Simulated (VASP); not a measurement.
**SnPb3S4: single point with PBE**

Crystal: SnPb3S4.

```
CELL_PARAMETERS angstrom
4.04772 -5.72218 0.00000
4.04772 5.72218 0.00000
0.00000 0.00000 4.04511
ATOMIC_POSITIONS crystal
Sn 0.00000 0.00000 0.50000
Pb 0.00000 0.50000 0.00000
Pb 0.50000 0.50000 0.50000
Pb 0.50000 0.00000 0.00000
S 0.75666 0.75666 0.00000
S 0.75344 0.24656 0.50000
S 0.24656 0.75344 0.50000
S 0.24334 0.24334 0.00000
```

```
Program                : VASP 6.6.1
Task                   : single point
Functional             : PBE
Potentials or basis    : VASP PAW PBE potentials, release 64 (Sn_d, Pb_d, S)
Cutoff                 : 520 eV
k mesh                 : 6 × 6 × 10
Occupations            : gaussian, width 0.1 eV
Spin                   : no spin polarisation
Dipole correction      : no
Further INCAR settings : ALGO = Normal; EDIFF = 1e-07; NBANDS = 50
```

```
Pressure               : 8.7 GPa
Band gap on the k mesh : 0.06 eV
```

Levels at points of the mesh, in eV from the valence-band top:
| k point | band 36 | band 37 | band 38 | band 39 | band 40 | band 41 | band 42 | band 43 | band 44 | band 45 |
| --- | --- | --- | --- | --- | --- | --- | --- | --- | --- | --- |
| (0.00, 0.00, 0.00) | -2.44 | -2.31 | -2.31 | -0.02 | 0.00 | 0.07 | 0.50 | 1.49 | 1.54 | 1.61 |
| (0.50, 0.00, 0.00) | -2.61 | -2.59 | -2.45 | -1.33 | -1.19 | 2.08 | 2.42 | 2.66 | 2.69 | 2.90 |
| (0.50, 0.50, 0.00) | -2.45 | -2.12 | -2.10 | -0.99 | -0.67 | 1.21 | 1.32 | 2.07 | 2.25 | 2.26 |
| (0.00, 0.00, 0.50) | -2.46 | -1.44 | -1.30 | -0.99 | -0.53 | 1.19 | 1.33 | 1.89 | 2.06 | 2.07 |
| (0.50, 0.00, 0.50) | -3.44 | -2.82 | -2.77 | -2.56 | -2.08 | 2.55 | 2.68 | 2.71 | 2.74 | 3.64 |
| (0.50, 0.50, 0.50) | -2.42 | -2.32 | -2.31 | -0.03 | 0.00 | 0.06 | 0.52 | 1.48 | 1.54 | 1.61 |

It took 20 min on 1 thread of Intel Xeon 8481C, with other jobs on the host, peak memory 0.71 GiB.

Caveat: the cell stands under pressure; spin-orbit coupling is left out, which moves the levels of the heavy elements. A k mesh can miss the band edges.
